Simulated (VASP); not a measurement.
Wanted: the native input for a VASP 6.6.1 run.

| Quantity | Value |
| --- | --- |
| Task | single point |
| Functional | PBE |
| Potentials or basis | VASP PAW PBE potentials, release 64 (V_sv, Hg, N) |
| Cutoff | 520 eV |
| k mesh | 10 × 10 × 4 |
| Occupations | gaussian, width 0.1 eV |
| Spin | no spin polarisation |
| Dipole correction | no |
| Further INCAR settings | ALGO = Normal; EDIFF = 1e-07; NBANDS = 32 |

The structure of VHg2N2 lies in POSCAR:

```
VHg2N2
1.0
    3.1216482172      0.0004760790      0.0100822272
    0.0002923905      3.0842860902     -0.2400233283
   -0.0171500035     -0.7913592733      9.5679417789
V Hg N
1 2 2
Direct
    0.1017593129      0.9971035420      0.3192104773
    0.5999743469      0.1757329664      0.6749333129
    0.5945266208      0.3351355506      0.9929103989
    0.1022243111      0.4456799133      0.2151969903
    0.6015154084      1.0463480279      0.4189594502
```

The input as run:

INCAR

```
SYSTEM = VHg2N2
PREC = Accurate
ENCUT = 520
EDIFF = 1E-7
ISMEAR = 0
SIGMA = 0.1
LREAL = .FALSE.
LASPH = .TRUE.
NELM = 80
ALGO = Normal
ISIF = 2
LWAVE = .FALSE.
LCHARG = .FALSE.
GGA = PE
NBANDS = 32
```

KPOINTS

```
Automatic mesh
0
G
  10 10 4
  0 0 0
```

Potentials or basis: VASP PAW PBE potentials, release 64 (V_sv, Hg, N).

Launch:

```console
$ cat potpaw_PBE.64/V_sv/POTCAR potpaw_PBE.64/Hg/POTCAR potpaw_PBE.64/N/POTCAR > POTCAR
$ mpirun -np 1 vasp_std > vasp.out
```

Results of the run:

```yaml
Pressure: -1.1 GPa
Largest_force: 0.042 eV/Å
Band_gap_on_the_k_mesh: zero (an odd number of electrons rules out a gap without spin polarisation)
```

Caveat: spin-orbit coupling is left out, which moves the levels of the heavy elements; the run has no spin polarisation.

Run time: 7.8 min on 1 thread of Intel(R) Xeon(R) Platinum 8259CL CPU @ 2.50GHz (Skylake/Cascade Lake), on a shared host, peak memory 0.61 GiB.
